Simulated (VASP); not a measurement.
# Ir12SO2 in VASP: further runs

Runs on Ir12SO2. Level: PBE+D3(BJ). Tasks: single point.

Program: VASP 6.6.1. These are calculated values, not measurements. Logs are shortened: lines on timing, memory, paths and dates and some standing lists are left out, and cuts for length are marked.

### 1 The cell of the first run

The cell holds a slab with vacuum, 15 atoms: a = 5.431 Å, b = 5.431 Å, c = 24.765 Å, α = 90.00°, β = 90.00°, γ = 120.00°.

### 2 Single point, PBE+D3(BJ)

INCAR

```
ALGO = Normal
DIPOL = 0.5 0.5 0.446
EDIFF = 1E-6
ENCUT = 520
GGA = PE
IDIPOL = 3
ISIF = 2
ISMEAR = 0
IVDW = 12
LASPH = True
LCHARG = False
LDIPOL = True
LREAL = Auto
LWAVE = False
NBANDS = 76
NELM = 100
PREC = Accurate
SIGMA = 0.1
```

KPOINTS

```
k-points
0
Gamma
  4 4 1
```

POSCAR

```
Ir12SO2
1.0
    5.4313155572      0.0000000000      0.0000000000
   -2.7156577786      4.7036572485      0.0000000000
    0.0000000000      0.0000000000     24.7653505824
Ir O S
12 2 1
Direct
    0.3333333333      0.1666666667      0.3230319706
    0.3333333333      0.6666666667      0.3230319706
    0.8333333333      0.1666666667      0.3230319706
    0.8333333333      0.6666666667      0.3230319706
    0.6683020631      0.3342985591      0.4132140230
    0.6627977427      0.8315204394      0.4124580271
    0.1650517651      0.3315552160      0.4096514776
    0.1650957163      0.8336085039      0.4097764798
    0.0100680569      0.5050036298      0.5028292425
   -0.0011698495     -0.0004540821      0.4968035471
    0.5023928088      0.4996148598      0.4996645777
    0.5023894447      0.0028139234      0.4996370488
    0.4153194440      0.9363129653      0.5830241422
    0.4153858220      0.4795549421      0.5829873319
    0.2096199365      0.6049725422      0.5887375272
```

Potentials or basis: VASP PAW PBE potentials, release 64 (Ir, O, S).

On the command line:

```
cat potpaw_PBE.64/Ir/POTCAR potpaw_PBE.64/O/POTCAR potpaw_PBE.64/S/POTCAR > POTCAR
mpirun -np 1 vasp_std > vasp.out
```

OUTCAR:

```text
EDIFF = 1E-6
   ENCUT = 520
   GGA = PE
   ISIF = 2
   ISMEAR = 0
   IVDW = 12
   LASPH = True
   LREAL = Auto
   NELM = 100
   PREC = Accurate
 IVDW          = 12

 ion  position               nearest neighbor table
   1  0.333  0.167  0.323-   7 2.66   8 2.66   2 2.72   4 2.72   2 2.72   4 2.72   3 2.72   3 2.72
                             5 2.73
   2  0.333  0.667  0.323-   7 2.66   8 2.66   6 2.70   3 2.72   1 2.72   1 2.72   3 2.72   4 2.72
                             4 2.72
   3  0.833  0.167  0.323-   7 2.65   4 2.72   2 2.72   4 2.72   2 2.72   1 2.72   1 2.72   6 2.72
                             5 2.73
   4  0.833  0.667  0.323-   8 2.66   3 2.72   1 2.72   3 2.72   1 2.72   2 2.72   2 2.72   6 2.72
                             5 2.73
   5  0.668  0.334  0.413-  11 2.65  12 2.65   8 2.71   7 2.71   6 2.72   6 2.72   4 2.73   3 2.73
                             7 2.73   8 2.73   1 2.73   9 2.74
   6  0.663  0.832  0.412-  10 2.62  12 2.66  11 2.67   2 2.70   8 2.71   7 2.71   5 2.72   5 2.72
                             3 2.72   4 2.72   7 2.72   8 2.72
   7  0.165  0.332  0.410-   3 2.65   1 2.66   2 2.66  10 2.66   8 2.70   5 2.71   6 2.71   6 2.72
                             8 2.73   5 2.73  11 2.74   9 2.78
   8  0.165  0.834  0.410-   4 2.66   1 2.66  10 2.66   2 2.66   7 2.70   5 2.71   6 2.71   6 2.72
                             7 2.73   5 2.73  12 2.73   9 2.78
   9  0.010  0.505  0.503-  15 2.33  11 2.69  12 2.69  10 2.72  10 2.72   5 2.74  12 2.74  11 2.74
                             8 2.78   7 2.78
  10  0.999  1.000  0.497-   6 2.62   8 2.66   7 2.66  12 2.71  11 2.71   9 2.72   9 2.72  11 2.73
                            12 2.73
  11  0.502  0.500  0.500-  14 2.11   5 2.65   6 2.67   9 2.69  12 2.70  10 2.71  10 2.73  12 2.73
                             7 2.74   9 2.74  15 2.94
  12  0.502  0.003  0.500-  13 2.11   5 2.65   6 2.66   9 2.69  11 2.70  10 2.71  10 2.73  11 2.73
                             8 2.73   9 2.74  15 2.94
  13  0.415  0.936  0.583-  15 1.58  12 2.11
  14  0.415  0.480  0.583-  15 1.58  11 2.11
  15  0.210  0.605  0.589-  14 1.58  13 1.58   9 2.33  12 2.94  11 2.94

  LATTYP: Found a hexagonal cell.
 ALAT       =     5.4313155572
 C/A-ratio  =     4.5597333319

  Lattice vectors:

 A1 = (   5.4313155572,   0.0000000000,   0.0000000000)
 A2 = (  -2.7156577786,   4.7036572485,   0.0000000000)
 A3 = (   0.0000000000,   0.0000000000,  24.7653505824)

Analysis of symmetry for initial positions (statically):
=====================================================================
 Subroutine PRICEL returns:
 Original cell was already a primitive cell.

 Routine SETGRP: Setting up the symmetry group for a
 hexagonal supercell.

 Subroutine GETGRP returns: Found  1 space group operations
 (whereof  1 operations were pure point group operations)
 out of a pool of 24 trial point group operations.

The static configuration has the point symmetry C_1 .

Analysis of symmetry for dynamics (positions and initial velocities):
=====================================================================
 Subroutine PRICEL returns:
 Original cell was already a primitive cell.

 Routine SETGRP: Setting up the symmetry group for a
 hexagonal supercell.

 Subroutine GETGRP returns: Found  1 space group operations
 (whereof  1 operations were pure point group operations)
 out of a pool of 24 trial point group operations.

The dynamic configuration has the point symmetry C_1 .

 Subroutine INISYM returns: Found  1 space group operations
 (whereof  1 operations are pure point group operations),
 and found     1 'primitive' translations

----------------------------------------------------------------------------------------

                                     Primitive cell

  volume of cell :     632.6816

  direct lattice vectors                    reciprocal lattice vectors
     5.431315557  0.000000000  0.000000000     0.184117455  0.106300262  0.000000000
    -2.715657779  4.703657248  0.000000000     0.000000000  0.212600525  0.000000000
     0.000000000  0.000000000 24.765350582     0.000000000  0.000000000  0.040378996

  length of vectors
     5.431315557  5.431315557 24.765350582     0.212600525  0.212600525  0.040378996

  position of ions in fractional coordinates (direct lattice)
     0.333333333  0.166666667  0.323031971
     0.333333333  0.666666667  0.323031971
     0.833333333  0.166666667  0.323031971
[... 60 lines left out ...]
  0.250000  0.000000  0.000000      2.000000
  0.000000  0.250000  0.000000      2.000000
 -0.250000  0.250000  0.000000      2.000000
  0.500000  0.000000  0.000000      1.000000
  0.000000  0.500000  0.000000      1.000000
  0.500000  0.500000  0.000000      1.000000
  0.250000  0.250000  0.000000      2.000000
 -0.250000  0.500000  0.000000      2.000000
  0.500000  0.250000  0.000000      2.000000
   k-points           NKPTS =     10   k-points in BZ     NKDIM =     10   number of bands    NBANDS=     76
   number of dos      NEDOS =    301   number of ions     NIONS =     15
   total plane-waves  NPLWV = 307200
   dimension x,y,z NGX =    40 NGY =   40 NGZ =  192
   dimension x,y,z NGXF=    80 NGYF=   80 NGZF=  384
   ions per type =              12   2   1
   NGX,Y,Z   is equivalent  to a cutoff of  12.24, 12.24, 12.89 a.u.
   NGXF,Y,Z  is equivalent  to a cutoff of  24.49, 24.49, 25.78 a.u.
 SYSTEM =  unknown system
   PREC   = accura    normal or accurate (medium, high low for compatibility)
   ISTART =      0    job   : 0-new  1-cont  2-samecut
   ICHARG =      2    charge: 1-file 2-atom 10-const
   ISPIN  =      1    spin polarized calculation?
   LNONCOLLINEAR =      F non collinear calculations
   LSORBIT =      F    spin-orbit coupling
   LASPH  =      T    aspherical Exc in radial PAW
   ENCUT  =  520.0 eV  38.22 Ry    6.18 a.u.  10.10 10.10 46.05*2*pi/ulx,y,z
   NELM   =    100;   NELMIN=  2; NELMDL= -5     # of ELM steps
   EDIFF  = 0.1E-05   stopping-criterion for ELM
   LREAL  =      T    real-space projection
   EDIFFG = 0.1E-04   stopping-criterion for IOM
   NSW    =      0    number of steps for IOM
   IBRION =     -1    ionic relax: 0-MD 1-quasi-New 2-CG
   NFREE  =      0    steps in history (QN), initial steepest desc. (CG)
   ISIF   =      2    stress and relaxation
   ISYM   =      2    0-nonsym 1-usesym 2-fastsym
   POTIM  = 0.5000    time-step for ionic-motion
   TEBEG  =    0.0;   TEEND  =   0.0 temperature during run
   PSTRESS=    0.0 pullay stress
   NELECT =     126.0000    total number of electrons
   NUPDOWN=      -1.0000    fix difference up-down
   EMIN   =  10.00;   EMAX   =-10.00  energy-range for DOS
   EFERMI =   0.00;   METHOD = LEGACY
   ISMEAR =     0;   SIGMA  =   0.10  broadening in eV -4-tet -1-fermi 0-gaus
   EFERMI_NEDOS =   21; number of points for ismear=-14 and -15
   IALGO  =     38    algorithm
   IMIX   =      4    mixing-type and parameters
     AMIX     =   0.40;   BMIX     =  1.00
     AMIX_MAG =   1.60;   BMIX_MAG =  1.00
  volume/ion in A,a.u.               =      42.18       284.64
  Fermi-wavevector in a.u.,A,eV,Ry     =   0.956027  1.806628 12.435545  0.913987
  Thomas-Fermi vector in A             =   2.084917
   LORBIT       =      0    0 simple, 1 ext, 2 COOP (PROOUT), +10 PAW based schemes
   GGA     = PE    functional components
   LHFCALC =     F    Hartree Fock is set to
   AEXX    =    0.0000 exact exchange contribution
   IVDW    =    12    specifies the selected vdW correction
   LEPSILON=     F    determine dielectric tensor
   LRPA    =     F    only Hartree local field effects (RPA)
 non-spin polarized calculation
 Gauss-broadening in eV      SIGMA  =   0.10
  energy-cutoff  :      520.00
  volume of cell :      632.68
 maximum number of plane-waves:     17060
   NGX = 21   NGY = 21   NGZ = 93

 dipolmoment           0.000000      0.000000     -0.183735 electrons x Angstroem

 number of electron     126.0000005 magnetization

 dipolmoment           0.000000      0.000000      0.035046 electrons x Angstroem

 Free energy of the ion-electron system (eV)
  ---------------------------------------------------
  ext. energy  EPLUGINS =         0.00000000
  ---------------------------------------------------
  free energy    TOTEN  =      -117.24523841 eV

  energy without entropy =     -117.15873836  energy(sigma->0) =     -117.20198839

 E-fermi :  -0.6953     XC(G=0):  -5.0777

 val. band max:       -0.7161221922   @ k =   0.2500   0.0000   0.0000
 cond. band min:      -0.6679446583   @ k =   0.2500   0.2500   0.0000
 fundamental gap:      0.0481775339
 Fermi energy:        -0.6952801972

 k-point     1 :       0.0000    0.0000    0.0000
  band No.  band energies     occupation
      1     -22.8841      2.00000
      2     -20.5937      2.00000
      3     -12.6360      2.00000
      4     -11.0224      2.00000
      5      -9.3147      2.00000
      6      -8.5796      2.00000
[... 769 lines left out ...]
     74       0.2882      0.00000
     75       0.6237      0.00000
 [bands above 75 left out]

------------------------ aborting loop because EDIFF is reached ----------------------------------------

 vacuum level on the upper side and lower side of the slab       (xc-potential included)        -0.067        -0.309

 Edisp (eV)   -6.52438

 E8    (eV) :    -3.1051

  FORCE on cell =-STRESS in cart. coord.  units (eV):
  Direction    XX          YY          ZZ          XY          YZ          ZX
  --------------------------------------------------------------------------------------
  -------------------------------------------------------------------------------------
  Total      -9.44695    -9.02359     0.61602    -0.40279    -0.02529    -0.03578
  in kB     -23.92307   -22.85099     1.55998    -1.02000    -0.06405    -0.09061
  external pressure =      -15.07 kB  Pullay stress =        0.00 kB

 VOLUME and BASIS-vectors are now :
 -----------------------------------------------------------------------------
  energy-cutoff  :      520.00
  volume of cell :      632.68
      direct lattice vectors                 reciprocal lattice vectors
     5.431315557  0.000000000  0.000000000     0.184117455  0.106300262  0.000000000
    -2.715657779  4.703657248  0.000000000     0.000000000  0.212600525  0.000000000
     0.000000000  0.000000000 24.765350582     0.000000000  0.000000000  0.040378996

 POSITION                                       TOTAL-FORCE (eV/Angst)
 -----------------------------------------------------------------------------------
      1.35783      0.78394      8.00000         0.145159      0.081920     -0.087255
     -0.00000      3.13577      8.00000         0.074446      0.049245      0.178301
      4.07349      0.78394      8.00000        -0.179738      0.056156     -0.124366
      2.71566      3.13577      8.00000        -0.039035     -0.181549     -0.118362
      2.72192      1.57243     10.23339         0.007356     -0.001206     -0.003831
      1.34174      3.91119     10.21467         0.003933     -0.004587     -0.007437
     -0.00394      1.55952     10.14516        -0.001080      0.004688      0.033485
     -1.36711      3.92101     10.14826         0.001257     -0.006064      0.001270
     -1.31673      2.37536     12.45274        -0.021746     -0.003854     -0.003821
      2.71054      4.70152     12.30351         0.006588      0.000959      0.024089
      1.37187      2.35002     12.37437         0.012029     -0.002912     -0.009509
      2.72099      0.01324     12.37369        -0.003059      0.018835      0.012867
     -0.28697      4.40410     14.43880        -0.023142     -0.100782      0.039716
      0.95378      2.25566     14.43789        -0.082214      0.022995      0.055184
     -0.50439      2.84558     14.58029         0.099244      0.066155      0.009669
 -----------------------------------------------------------------------------------
    total drift:                               -0.000773     -0.000685      0.004315

  FREE ENERGIE OF THE ION-ELECTRON SYSTEM (eV)
  ---------------------------------------------------
  free  energy   TOTEN  =      -123.7696138481 eV

  energy  without entropy=     -123.6831137916  energy(sigma->0) =     -123.72636382

 vacuum level on the upper side and lower side of the slab         4.737         4.490
```

Wall time 69 min (1 thread of Intel Xeon 8259CL, shared host); peak memory 0.83 GiB.

What came out:

```
Free energy                : -123.7696 eV
Largest force              : 0.226 eV/Å
Band gap on the k mesh     : zero (bands 63 and 64 overlap by 1.18 eV)
Dispersion energy per atom : -0.435 eV
```

Forces in eV/Å, atoms in the order of the input:
```
Ir   0.145  0.082 -0.087
Ir   0.074  0.049  0.178
Ir  -0.180  0.056 -0.124
Ir  -0.039 -0.182 -0.118
Ir   0.007 -0.001 -0.004
Ir   0.004 -0.005 -0.007
Ir  -0.001  0.005  0.033
Ir   0.001 -0.006  0.001
Ir  -0.022 -0.004 -0.004
Ir   0.007  0.001  0.024
Ir   0.012 -0.003 -0.010
Ir  -0.003  0.019  0.013
O   -0.023 -0.101  0.040
O   -0.082  0.023  0.055
S    0.099  0.066  0.010
```

Levels at points of the mesh, in eV from the Fermi level:
```
           k point  band 59  band 60  band 61  band 62  band 63  band 64  band 65  band 66  band 67  band 68
(0.00, 0.00, 0.00)     0.38     0.47     0.58     0.59     0.74     0.88     0.91     0.95     0.96     1.04
(0.50, 0.00, 0.00)    -1.11    -1.07    -1.01    -0.89    -0.50    -0.37    -0.37    -0.31     0.19     0.49
(0.00, 0.50, 0.00)    -1.22    -1.08    -1.01    -0.81    -0.48    -0.44    -0.34    -0.16     0.07     0.52
(0.50, 0.50, 0.00)    -1.21    -1.08    -1.01    -0.81    -0.48    -0.44    -0.34    -0.16     0.07     0.52
```

Caveat: spin-orbit coupling is left out, which moves the levels of the heavy elements.

### 3 Single point, PBE+D3(BJ)

INCAR

```
SYSTEM = Ir12SO2
  PREC = Accurate
  ENCUT = 520
  EDIFF = 1E-6
  ISMEAR = 0
  SIGMA = 0.1
  LREAL = Auto
  LASPH = .True.
  NELM = 100
  ALGO = Normal
  ISIF = 2
  LWAVE = .False.
  LCHARG = .False.
  LDIPOL = .True.
  IDIPOL = 3
  DIPOL = 0.5 0.5 0.446
  GGA = PE
  IVDW = 12
  NBANDS = 76
```

KPOINTS

```
regular mesh
0
Gamma
  4 4 1
  0 0 0
```

POSCAR is that of step 2.

Potentials or basis: VASP PAW PBE potentials, release 64 (Ir, O, S).

On the command line:

```
cat potpaw_PBE.64/Ir/POTCAR potpaw_PBE.64/O/POTCAR potpaw_PBE.64/S/POTCAR > POTCAR
mpirun -np 1 vasp_std > vasp.out
```

It took 65 min on 1 thread of Intel Xeon 8259CL, shared host; peak memory 0.83 GiB.

Results (log left out):

- Free energy: -123.7696 eV
- Largest force: 0.226 eV/Å
- Band gap on the k mesh: zero (bands 63 and 64 overlap by 1.18 eV)
- Dispersion energy per atom: -0.435 eV

Forces on the atoms (eV/Å):
```
Ir   0.145  0.082 -0.087
Ir   0.074  0.049  0.178
Ir  -0.180  0.056 -0.124
Ir  -0.039 -0.182 -0.118
Ir   0.007 -0.001 -0.004
Ir   0.004 -0.005 -0.007
Ir  -0.001  0.005  0.033
Ir   0.001 -0.006  0.001
Ir  -0.022 -0.004 -0.004
Ir   0.007  0.001  0.024
Ir   0.012 -0.003 -0.010
Ir  -0.003  0.019  0.013
O   -0.023 -0.101  0.040
O   -0.082  0.023  0.055
S    0.099  0.066  0.010
```

Levels at points of the mesh, in eV from the Fermi level:
| k point | band 59 | band 60 | band 61 | band 62 | band 63 | band 64 | band 65 | band 66 | band 67 | band 68 |
| --- | --- | --- | --- | --- | --- | --- | --- | --- | --- | --- |
| (0.00, 0.00, 0.00) | 0.38 | 0.47 | 0.58 | 0.59 | 0.74 | 0.88 | 0.91 | 0.95 | 0.96 | 1.04 |
| (0.50, 0.00, 0.00) | -1.11 | -1.07 | -1.01 | -0.89 | -0.50 | -0.37 | -0.37 | -0.31 | 0.19 | 0.49 |
| (0.00, 0.50, 0.00) | -1.22 | -1.08 | -1.01 | -0.81 | -0.48 | -0.44 | -0.34 | -0.16 | 0.07 | 0.52 |
| (0.50, 0.50, 0.00) | -1.21 | -1.08 | -1.01 | -0.81 | -0.48 | -0.44 | -0.34 | -0.16 | 0.07 | 0.52 |

Caveat: spin-orbit coupling is left out, which moves the levels of the heavy elements.

The gap in the log of VASP goes by the Fermi energy; the results here count the filled bands.